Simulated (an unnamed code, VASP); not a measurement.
**Li3H2 in VASP and in the unnamed code**

```xyz
10
Lattice="4.6279 -2.7912 0.0000 4.6279 2.7912 0.0000 0.0000 0.0000 4.7972" Properties=species:S:1:pos:R:3 pbc="T T T"
Li    4.6279   -1.6471    2.3004
Li    4.6279    1.6471   -0.0982
Li    6.3984    0.8687    2.0914
Li    2.8574   -0.8687    4.4901
Li    6.3984   -0.8687    4.4901
Li    2.8574    0.8687    2.0914
H     3.0901   -0.8104    2.6892
H     6.1657    0.8104    0.2906
H     3.0901    0.8104    0.2906
H     6.1657   -0.8104    2.6892
```

Change from the starting cell: species swapped into the B2O3 type (Cmc2_1, No. 36).

Alike in both runs: functional PBE; k mesh 4 × 4 × 4; occupations gaussian, width 0.2 eV; no spin polarisation.

The unnamed code relaxed the structure, and its values are those at the end. VASP's run is a single point on that final structure, the one shown.

```csv
,VASP,unnamed code
version,VASP 6.6.1,unnamed code
potentials or method,"VASP PAW PBE potentials, release 64 (Li_sv, H), cutoff 520 eV","scalar-relativistic, plane waves, PAW"
valence electrons in the cell,22,22
```

The unnamed code gave:

| Quantity | Value |
| --- | --- |
| gap on the k mesh at the Fermi level (eV) | none |
| rms of the force components (eV/Å) | 0.027 |

Which values does VASP return?

gap on the k mesh at the Fermi level (eV): none; rms of the force components (eV/Å): 0.028.

A gap of «none» marks a metal or a gap that the smearing closes.

Noted on VASP's run: the cutoff is short for stress, so the pressure is rough.

Cost of the runs:

|  | VASP | unnamed code |
| --- | --- | --- |
| wall time | not given | 11 s |
| run on | 1 core | 1 thread |
| processor | Intel Xeon Platinum 8488C (Sapphire Rapids) | Intel Xeon 6975P-C (Granite Rapids) |
| launch command | `mpirun -np 1 vasp_std > vasp.out` | `dft run input.yaml --threads 1 --pin off --max-ram 2560MiB --backend cpu --events-out ev --progress --plain --runs-dir out` |

Each run was timed once on a host shared with other jobs, which can slow it. The unnamed code's time covers its whole relaxation, of 6 steps. The unnamed code was a development build. These times show the scale of the cost.
